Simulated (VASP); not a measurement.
# HfH3Cl (I4mm) in VASP: single point with PBE

Aim: the single point of HfH3Cl with PBE.

All numbers are computed with VASP 6.6.1; they aren't measurements. Logs are shortened: lines on timing, memory, paths and dates and some standing lists are left out, and cuts for length are marked.

**1. The cell of the first run**

Symmetry: I4mm, No. 107, tetragonal system. Conventional cell: a = 3.052 Å, b = 3.052 Å, c = 12.791 Å, α = 90.00°, β = 90.00°, γ = 90.00°. Within 2.7 Å of Hf (site symmetry 4mm) lie 8 H at 2.03 to 2.22 Å. Within 2.3 Å of H (site symmetry 2mm) lie 6 H at 1.74 to 2.16 Å and 2 Hf at 2.03 Å. H (site symmetry 4mm) has 4 H at 1.74 Å and 4 Hf at 2.22 Å within 2.3 Å. Within 3.1 Å of Cl (site symmetry 4mm) lie 1 H at 2.38 Å and 4 Hf at 2.86 Å and 4 Cl at 3.05 Å.

**2. Single point, PBE**

The input, INCAR:

```
PREC     = Accurate       # precision mode
ENCUT    = 500            # plane-wave cutoff, eV
EDIFF    = 1E-6           # SCF threshold, eV
ISMEAR   = 0              # smearing method
SIGMA    = 0.15           # smearing width, eV
LREAL    = F              # projectors in reciprocal space
LASPH    = T              # aspherical terms in the spheres
NELM     = 120            # most SCF steps
ALGO     = Normal         # electronic algorithm
ISIF     = 2              # what is computed and relaxed
LWAVE    = F              # write WAVECAR
LCHARG   = F              # write CHGCAR
GGA      = PE             # functional
NBANDS   = 18             # bands
GGA_COMPAT= F
```

The input, KPOINTS:

```
regular mesh
0
Gamma
  3 3 3
```

The input, POSCAR:

```
HfH3Cl
1.0
    0.0000000000      2.1583465269      6.3956402692
    2.1583500342      0.0000000000      6.3956402692
    2.1583500342      2.1583465269      0.0000000000
Hf H Cl
1 3 1
Direct
    1.0794951762      1.0794951762     -0.0794951762
    0.1841607211      0.1841607211      0.3158392789
    0.6841607211      0.6841607211      0.8158392789
    0.6192377647      0.6192377647      0.3807622353
    0.4329330170      0.4329330170      0.5670669830
```

Potentials or basis: VASP PAW PBE potentials, release 64 (Hf_pv, H, Cl).

Run with:

```sh
$ cat potpaw_PBE.64/Hf_pv/POTCAR potpaw_PBE.64/H/POTCAR potpaw_PBE.64/Cl/POTCAR > POTCAR
$ mpirun -np 1 vasp_std > vasp.out
```

OUTCAR:

```text
PREC = Accurate
   ENCUT = 500
   EDIFF = 1E-6
   ISMEAR = 0
   LREAL = F
   LASPH = T
   NELM = 120
   ISIF = 2
   GGA = PE

 ion  position               nearest neighbor table
   1  0.079  0.079  0.921-   3 2.03   3 2.03   2 2.03   2 2.03   4 2.22   4 2.22   4 2.22   4 2.22
                             5 2.86   5 2.86   5 2.86   5 2.86
   2  0.184  0.184  0.316-   1 2.03   1 2.03
   3  0.684  0.684  0.816-   1 2.03   1 2.03
   4  0.619  0.619  0.381-   1 2.22   1 2.22   1 2.22   1 2.22
   5  0.433  0.433  0.567-   1 2.86   1 2.86   1 2.86   1 2.86

  LATTYP: Found a body centered tetragonal cell.
 ALAT       =     3.0523654107
 C/A-ratio  =     4.1906124652

  Lattice vectors:

 A1 = (  -2.1583500342,   0.0000000000,   6.3956402692)
 A2 = (   2.1583500342,   0.0000000000,   6.3956402692)
 A3 = (   0.0000000000,   2.1583465269,  -6.3956402692)

Analysis of symmetry for initial positions (statically):
=====================================================================
 Subroutine PRICEL returns:
 Original cell was already a primitive cell.

 Routine SETGRP: Setting up the symmetry group for a
 body centered tetragonal supercell.

 Subroutine GETGRP returns: Found  8 space group operations
 (whereof  8 operations were pure point group operations)
 out of a pool of 16 trial point group operations.

The static configuration has the point symmetry C_4v.

Analysis of symmetry for dynamics (positions and initial velocities):
=====================================================================
 Subroutine PRICEL returns:
 Original cell was already a primitive cell.

 Routine SETGRP: Setting up the symmetry group for a
 body centered tetragonal supercell.

 Subroutine GETGRP returns: Found  8 space group operations
 (whereof  8 operations were pure point group operations)
 out of a pool of 16 trial point group operations.

The dynamic configuration has the point symmetry C_4v.

 Subroutine INISYM returns: Found  8 space group operations
 (whereof  8 operations are pure point group operations),
 and found     1 'primitive' translations

----------------------------------------------------------------------------------------

                                     Primitive cell

  volume of cell :      59.5878
[... 75 lines left out ...]
   NELM   =    120;   NELMIN=  2; NELMDL= -5     # of ELM steps
   EDIFF  = 0.1E-05   stopping-criterion for ELM
   LREAL  =      F    real-space projection
   EDIFFG = 0.1E-04   stopping-criterion for IOM
   NSW    =      0    number of steps for IOM
   IBRION =     -1    ionic relax: 0-MD 1-quasi-New 2-CG
   NFREE  =      0    steps in history (QN), initial steepest desc. (CG)
   ISIF   =      2    stress and relaxation
   ISYM   =      2    0-nonsym 1-usesym 2-fastsym
   POTIM  = 0.5000    time-step for ionic-motion
   TEBEG  =    0.0;   TEEND  =   0.0 temperature during run
   PSTRESS=    0.0 pullay stress
   NELECT =      20.0000    total number of electrons
   NUPDOWN=      -1.0000    fix difference up-down
   EMIN   =  10.00;   EMAX   =-10.00  energy-range for DOS
   EFERMI =   0.00;   METHOD = LEGACY
   ISMEAR =     0;   SIGMA  =   0.15  broadening in eV -4-tet -1-fermi 0-gaus
   EFERMI_NEDOS =   21; number of points for ismear=-14 and -15
   IALGO  =     38    algorithm
   IMIX   =      4    mixing-type and parameters
     AMIX     =   0.40;   BMIX     =  1.00
     AMIX_MAG =   1.60;   BMIX_MAG =  1.00
  volume/ion in A,a.u.               =      11.92        80.42
  Fermi-wavevector in a.u.,A,eV,Ry     =   1.137712  2.149965 17.611237  1.294389
  Thomas-Fermi vector in A             =   2.274417
   LORBIT       =      0    0 simple, 1 ext, 2 COOP (PROOUT), +10 PAW based schemes
   GGA     = PE    functional components
   LHFCALC =     F    Hartree Fock is set to
   AEXX    =    0.0000 exact exchange contribution
   IVDW    =     0    specifies the selected vdW correction
   LEPSILON=     F    determine dielectric tensor
   LRPA    =     F    only Hartree local field effects (RPA)
 non-spin polarized calculation
 Gauss-broadening in eV      SIGMA  =   0.15
  energy-cutoff  :      500.00
  volume of cell :       59.59
 maximum number of plane-waves:      1523
 NGX is ok and might be reduce to    50
   NGX = 25   NGY = 25   NGZ = 11

 number of electron      20.0000001 magnetization

 Free energy of the ion-electron system (eV)
  ---------------------------------------------------
  ext. energy  EPLUGINS =         0.00000000
  ---------------------------------------------------
  free energy    TOTEN  =       -23.24663110 eV

  energy without entropy =      -23.24663110  energy(sigma->0) =      -23.24663110

 E-fermi :   2.9147     XC(G=0):  -9.4124

 val. band max:        2.1223440187   @ k =   0.3333  -0.0000  -0.0000
 cond. band min:       4.4530171134   @ k =  -0.3333   0.3333   0.0000
 fundamental gap:      2.3306730946
 Fermi energy:         2.9147286687

 k-point     1 :       0.0000    0.0000    0.0000
  band No.  band energies     occupation
      1     -28.3343      2.00000
      2     -28.0164      2.00000
      3     -28.0164      2.00000
      4     -14.1248      2.00000
      5      -6.5671      2.00000
      6      -2.5872      2.00000
[... 103 lines left out ...]
      5      -4.0833      2.00000
      6      -2.6520      2.00000
[... 10 lines left out ...]
     17      11.3415      0.00000
     18      12.8160      0.00000

------------------------ aborting loop because EDIFF is reached ----------------------------------------

  FORCE on cell =-STRESS in cart. coord.  units (eV):
  Direction    XX          YY          ZZ          XY          YZ          ZX
  --------------------------------------------------------------------------------------
  -------------------------------------------------------------------------------------
  Total       -0.2639473     -0.2639465      0.0405629      0.0000000      0.0000000      0.0000000
  in kB       -7.0969339     -7.0969108      1.0906422      0.0000000      0.0000000      0.0000000
  external PRESSURE =      -4.3677342 kB  Pullay stress =       0.0000000 kB

 VOLUME and BASIS-vectors are now :
 -----------------------------------------------------------------------------
  energy-cutoff  :      500.00
  volume of cell :       59.59
      direct lattice vectors                 reciprocal lattice vectors
     0.000000000  2.158346527  6.395640269    -0.231658439  0.231658816  0.078178256
     2.158350034  0.000000000  6.395640269     0.231658439 -0.231658816  0.078178256
     2.158350034  2.158346527  0.000000000     0.231658439  0.231658816 -0.078178256

 POSITION                                       TOTAL-FORCE (eV/Angst)
 -----------------------------------------------------------------------------------
      2.15835      2.15835      1.01685        -0.000000      0.000000     -0.039399
      1.07918      1.07917      2.35565         0.000000      0.000000     -0.013235
      3.23753      3.23752      8.75129        -0.000000      0.000000     -0.013235
      2.15835      2.15835      7.92084         0.000000      0.000000     -0.000029
      2.15835      2.15835      5.53777        -0.000000      0.000000      0.065898
 -----------------------------------------------------------------------------------
    total drift:                               -0.000003     -0.000003      0.000111

  FREE ENERGIE OF THE ION-ELECTRON SYSTEM (eV)
  ---------------------------------------------------
  free  energy   TOTEN  =       -23.2466311030 eV

  energy  without entropy=      -23.2466311030  energy(sigma->0) =      -23.24663110
```

Run time: 11 s. Hardware: 1 thread of Intel Xeon Platinum 8559C (Emerald Rapids), shared host; peak memory 0.23 GiB.

Results:

* Free energy: -23.2466 eV
* Pressure: -0.4 GPa
* Largest force: 0.066 eV/Å
* Band gap on the k mesh: 2.33 eV, indirect (least direct gap 2.37 eV)

Forces on the atoms (eV/Å):
```
Hf   0.000  0.000 -0.039
H    0.000  0.000 -0.013
H    0.000  0.000 -0.013
H    0.000  0.000  0.000
Cl   0.000  0.000  0.066
```

Stress tensor (GPa, compression positive):
```
-0.71  0.00  0.00
 0.00 -0.71  0.00
 0.00  0.00  0.11
```

Caveat: the k points lie up to 0.71 Å⁻¹ apart; spin-orbit coupling is left out, which moves the levels of the heavy elements.
